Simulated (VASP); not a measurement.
# K (P6_3/mmc) in VASP: relaxation of cell and atoms with PBEsol

Aim: the relaxation of cell and atoms of K with PBEsol.

Program: VASP 6.6.1. These are calculated values, not measurements. Logs are shortened: lines on timing, memory, paths and dates and some standing lists are left out, and cuts for length are marked.

### 1 The cell of the first run

The structure is hexagonal, space group P6_3/mmc (No. 194). The conventional cell has a = 4.650 Å, b = 4.650 Å, c = 7.593 Å, α = 90.00°, β = 90.00°, γ = 120.00°.

This isn't the form of K at room conditions, which is bcc.

### 2 Relaxation of cell and atoms, PBEsol, target pressure 10 GPa, at which the enthalpy is minimised

The input, INCAR:

```
SYSTEM = K
PREC     = Accurate       ! precision mode
ENCUT    = 500            ! plane-wave cutoff, eV
EDIFF    = 1E-7           ! SCF threshold, eV
ISMEAR   = -1             ! smearing method
SIGMA    = 0.1            ! smearing width, eV
LREAL    = .False.        ! projectors in reciprocal space
LASPH    = .True.         ! aspherical terms in the spheres
NELM     = 120            ! most SCF steps
ALGO     = Normal         ! electronic algorithm
ISIF     = 3              ! what is computed and relaxed
LWAVE    = .False.        ! write WAVECAR
LCHARG   = .False.        ! write CHGCAR
GGA      = PS             ! functional
IBRION   = 2              ! ionic algorithm
NSW      = 80             ! ionic steps
EDIFFG   = -0.03          ! ionic threshold
PSTRESS  = 100.0        
GGA_COMPAT= .False.      
NELMIN   = 4
```

The input, KPOINTS:

```
Automatic mesh
0
Gamma
  6 6 3
  0 0 0
```

The input, POSCAR:

```
K
1.0
    4.6500000000      0.0000000000      0.0000000000
   -2.3250000000      4.0270181276      0.0000000000
    0.0000000000      0.0000000000      7.5934500000
K
2
Direct
    0.3333333333      0.6666666667      0.2500000000
    0.6666666667      0.3333333333      0.7500000000
```

Potentials or basis: VASP PAW PBE potentials, release 64 (K_sv).

The run is started by

```console
$ cat potpaw_PBE.64/K_sv/POTCAR > POTCAR
$ mpirun -np 1 vasp_std > vasp.out
```

OUTCAR:

```text
SYSTEM = K
   PREC = Accurate
   ENCUT = 500
   EDIFF = 1E-7
   ISMEAR = -1
   LREAL = .False.
   LASPH = .True.
   NELM = 120
   ISIF = 3
   GGA = PS
   IBRION = 2
   NSW = 80
   EDIFFG = -0.03
   PSTRESS = 100.0
   NELMIN = 4

 ion  position               nearest neighbor table
   1  0.333  0.667  0.250-
   2  0.667  0.333  0.750-

  LATTYP: Found a hexagonal cell.
 ALAT       =     4.6500000000
 C/A-ratio  =     1.6330000000

  Lattice vectors:

 A1 = (   4.6500000000,   0.0000000000,   0.0000000000)
 A2 = (  -2.3250000000,   4.0270181276,   0.0000000000)
 A3 = (   0.0000000000,   0.0000000000,   7.5934500000)

Analysis of symmetry for initial positions (statically):
=====================================================================
 Subroutine PRICEL returns:
 Original cell was already a primitive cell.

 Routine SETGRP: Setting up the symmetry group for a
 hexagonal supercell.

 Subroutine GETGRP returns: Found 24 space group operations
 (whereof 12 operations were pure point group operations)
 out of a pool of 24 trial point group operations.

The static configuration has the point symmetry D_3d.
 The point group associated with its full space group is D_6h.

Analysis of symmetry for dynamics (positions and initial velocities):
=====================================================================
 Subroutine PRICEL returns:
 Original cell was already a primitive cell.

 Routine SETGRP: Setting up the symmetry group for a
 hexagonal supercell.

 Subroutine GETGRP returns: Found 24 space group operations
 (whereof 12 operations were pure point group operations)
 out of a pool of 24 trial point group operations.

The dynamic configuration has the point symmetry D_3d.
 The point group associated with its full space group is D_6h.

 Subroutine INISYM returns: Found 24 space group operations
 (whereof 12 operations are pure point group operations),
 and found     1 'primitive' translations

----------------------------------------------------------------------------------------

                                     Primitive cell

  volume of cell :     142.1922

  direct lattice vectors                    reciprocal lattice vectors
     4.650000000  0.000000000  0.000000000     0.215053763  0.124161348  0.000000000
    -2.325000000  4.027018128  0.000000000     0.000000000  0.248322696  0.000000000
     0.000000000  0.000000000  7.593450000     0.000000000  0.000000000  0.131692445

  length of vectors
     4.650000000  4.650000000  7.593450000     0.248322696  0.248322696  0.131692445

  position of ions in fractional coordinates (direct lattice)
     0.333333333  0.666666667  0.250000000
     0.666666667  0.333333333  0.750000000

  ion indices of the primitive-cell ions
   primitive index   ion index
                 1           1
                 2           2

----------------------------------------------------------------------------------------

 KPOINTS: Automatic mesh

Automatic generation of k-mesh.
 Grid dimensions read from file:
 generate k-points for:    6    6    3

 Generating k-lattice:

  Cartesian coordinates                     Fractional coordinates (reciprocal lattice)
     0.035842294  0.020693558  0.000000000     0.166666667  0.000000000  0.000000000
     0.000000000  0.041387116  0.000000000     0.000000000  0.166666667  0.000000000
     0.000000000  0.000000000  0.043897482     0.000000000  0.000000000  0.333333333

  Length of vectors
     0.041387116  0.041387116  0.043897482

  Shift w.r.t. Gamma in fractional coordinates (k-lattice)
     0.000000000  0.000000000  0.000000000

 Subroutine IBZKPT returns following result:
 ===========================================

[... 76 lines left out ...]

 number of electron      17.9999999 magnetization

 Free energy of the ion-electron system (eV)
  ---------------------------------------------------
  ext. energy  EPLUGINS =         0.00000000
  ---------------------------------------------------
  free energy    TOTEN  =        -2.28145024 eV

  energy without entropy =       -2.21477144  energy(sigma->0) =       -2.24811084

 E-fermi :  -0.1169     XC(G=0):  -5.7809

 val. band max:       -0.2600616470   @ k =   0.1667   0.1667   0.3333
 cond. band min:      -0.1124937846   @ k =   0.3333   0.1667   0.3333
 fundamental gap:      0.1475678624
 Fermi energy:        -0.1168760681

 k-point     1 :       0.0000    0.0000    0.0000
  band No.  band energies     occupation
      1     -32.0596      2.00000
      2     -32.0551      2.00000
      3     -15.6438      2.00000
      4     -15.5787      2.00000
      5     -15.5787      2.00000
      6     -15.5681      2.00000
      7     -15.5681      2.00000
      8     -15.5675      2.00000
      9      -2.3020      2.00000
     10       0.2254      0.06318
     11       0.4688      0.00571
     12       4.0220      0.00000
     13       4.0731      0.00000
[... 194 lines left out ...]
  band No.  band energies     occupation
      1     -32.0540      2.00000
      2     -32.0540      2.00000
      3     -15.6260      2.00000
      4     -15.6260      2.00000
      5     -15.6193      2.00000
      6     -15.6081      2.00000
      7     -15.5847      2.00000
      8     -15.5847      2.00000
      9       0.8829      0.00009
     10       1.0381      0.00002
     11       1.0381      0.00002
     12       1.4195      0.00000
     13       1.8747      0.00000

------------------------ aborting loop because EDIFF is reached ----------------------------------------

  FORCE on cell =-STRESS in cart. coord.  units (eV):
  Direction    XX          YY          ZZ          XY          YZ          ZX
  --------------------------------------------------------------------------------------
  -------------------------------------------------------------------------------------
  Total        0.0333695      0.0333695     -0.0118845      0.0000000      0.0000000      0.0000000
  in kB        0.3759967      0.3759967     -0.1339109      0.0000000      0.0000000      0.0000000
  external PRESSURE =     -99.7939725 kB  Pullay stress =     100.0000000 kB

 VOLUME and BASIS-vectors are now :
 -----------------------------------------------------------------------------
  energy-cutoff  :      500.00
  volume of cell :      142.19
      direct lattice vectors                 reciprocal lattice vectors
     4.650000000  0.000000000  0.000000000     0.215053763  0.124161348  0.000000000
    -2.325000000  4.027018128  0.000000000     0.000000000  0.248322696  0.000000000
     0.000000000  0.000000000  7.593450000     0.000000000  0.000000000  0.131692445

 POSITION                                       TOTAL-FORCE (eV/Angst)
 -----------------------------------------------------------------------------------
     -0.00000      2.68468      1.89836        -0.000000     -0.000000      0.000000
      2.32500      1.34234      5.69509         0.000000      0.000000     -0.000000
 -----------------------------------------------------------------------------------
    total drift:                               -0.000000      0.000000     -0.000000

  FREE ENERGIE OF THE ION-ELECTRON SYSTEM (eV)
  ---------------------------------------------------
  free  energy   TOTEN  =        -2.2814502397 eV

  energy  without entropy=       -2.2147714356  energy(sigma->0) =       -2.24811084

  enthalpy is  TOTEN    =         6.5934829566 eV   P V=        8.8749331964

--------------------------------------- Ionic step        2  -------------------------------------------

 number of electron      18.0000000 magnetization

 Free energy of the ion-electron system (eV)
  ---------------------------------------------------
  ext. energy  EPLUGINS =         0.00000000
  ---------------------------------------------------
  free energy    TOTEN  =        -0.96601117 eV

  energy without entropy =       -0.88273772  energy(sigma->0) =       -0.92437444

 E-fermi :   2.3269     XC(G=0):  -7.9953

 val. band max:        2.3188753671   @ k =   0.0000   0.0000   0.0000
 cond. band min:       2.3448639390   @ k =   0.3333   0.1667   0.3333
 fundamental gap:      0.0259885719
 Fermi energy:         2.3268613828

 k-point     1 :       0.0000    0.0000    0.0000
  band No.  band energies     occupation
      1     -29.7413      2.00000
      2     -29.6392      2.00000
      3     -13.7036      2.00000
      4     -13.0510      2.00000
      5     -13.0510      2.00000
      6     -12.9640      2.00000
      7     -12.9640      2.00000
      8     -12.9615      2.00000
      9      -0.9982      2.00000
     10       2.3189      1.03991
     11       3.7301      0.00000
     12       6.7280      0.00000
     13       6.7294      0.00000
[... 194 lines left out ...]
  band No.  band energies     occupation
      1     -29.6152      2.00000
      2     -29.6152      2.00000
      3     -13.5153      2.00000
      4     -13.5153      2.00000
      5     -13.4530      2.00000
      6     -13.3356      2.00000
      7     -13.1083      2.00000
      8     -13.1083      2.00000
      9       3.3263      0.00009
     10       3.5188      0.00001
     11       3.8298      0.00000
     12       3.8298      0.00000
     13       4.7414      0.00000

------------------------ aborting loop because EDIFF is reached ----------------------------------------

  FORCE on cell =-STRESS in cart. coord.  units (eV):
  Direction    XX          YY          ZZ          XY          YZ          ZX
  --------------------------------------------------------------------------------------
  -------------------------------------------------------------------------------------
  Total        4.2734265      4.2734265      4.3321808      0.0000000      0.0000000      0.0000000
  in kB       99.0233077     99.0233077    100.3847545      0.0000000      0.0000000      0.0000000
  external PRESSURE =      -0.5228767 kB  Pullay stress =     100.0000000 kB

 VOLUME and BASIS-vectors are now :
 -----------------------------------------------------------------------------
  energy-cutoff  :      500.00
  volume of cell :       69.14
      direct lattice vectors                 reciprocal lattice vectors
     3.658293335  0.000000000  0.000000000     0.273351508  0.157819567 -0.000000000
    -1.829146667  3.168174963 -0.000000000     0.000000000  0.315639134 -0.000000000
     0.000000000  0.000000000  5.965704114     0.000000000  0.000000000  0.167624807

 POSITION                                       TOTAL-FORCE (eV/Angst)
 -----------------------------------------------------------------------------------
     -0.00000      2.11212      1.49143         0.000000     -0.000000     -0.000000
      1.82915      1.05606      4.47428        -0.000000      0.000000      0.000000
 -----------------------------------------------------------------------------------
    total drift:                               -0.000000      0.000000     -0.000000

  FREE ENERGIE OF THE ION-ELECTRON SYSTEM (eV)
  ---------------------------------------------------
  free  energy   TOTEN  =        -0.9660111741 eV

  energy  without entropy=       -0.8827377152  energy(sigma->0) =       -0.92437444

  enthalpy is  TOTEN    =         3.3495652356 eV   P V=        4.3155764097

 reached required accuracy - stopping structural energy minimisation
```

It took 65 s on 1 thread of Intel Xeon 8481C, shared host; peak memory 0.25 GiB.

What came out:

```yaml
Free_energy: -0.9660 eV
Relaxed_volume: 34.57 Å³/atom
Relaxed_cell: a = 3.658 Å, b = 3.658 Å, c = 5.966 Å, α = 90.00°, β = 90.00°, γ = 120.00°
Space_group_after_relaxing_to_0.1_Å: P6_3/mmc (No. 194)
Energy_change_on_relaxing_the_run_minimises_the_enthalpy: +657.7 meV/atom
Ionic_steps: 2
Pressure_after_relaxing: 9.9 GPa
Band_gap_on_the_k_mesh: zero (bands 9 and 10 overlap by 2.17 eV)
```

Step by step:
```csv
step,energy change (eV),largest force (eV/Å),pressure (GPa),volume (Å³)
1,0.0000,0.0000,0.02,142.19
2,1.3154,0.0000,9.95,69.14
```

Final structure:
```
K
1.0
     3.65829    0.00000    0.00000
    -1.82915    3.16817    0.00000
     0.00000    0.00000    5.96570
K
2
Direct
  0.33333 0.66667 0.25000
  0.66667 0.33333 0.75000
```

Caveat: the cell is relaxed towards a set pressure, so the run minimises the enthalpy, not the energy; the volume moved by over 15 % at a fixed basis, so the end points are rough; the PAW data sets were made with another functional, which shifts forces and pressure a little.

The gap in the log of VASP goes by the Fermi energy; the results here count the filled bands.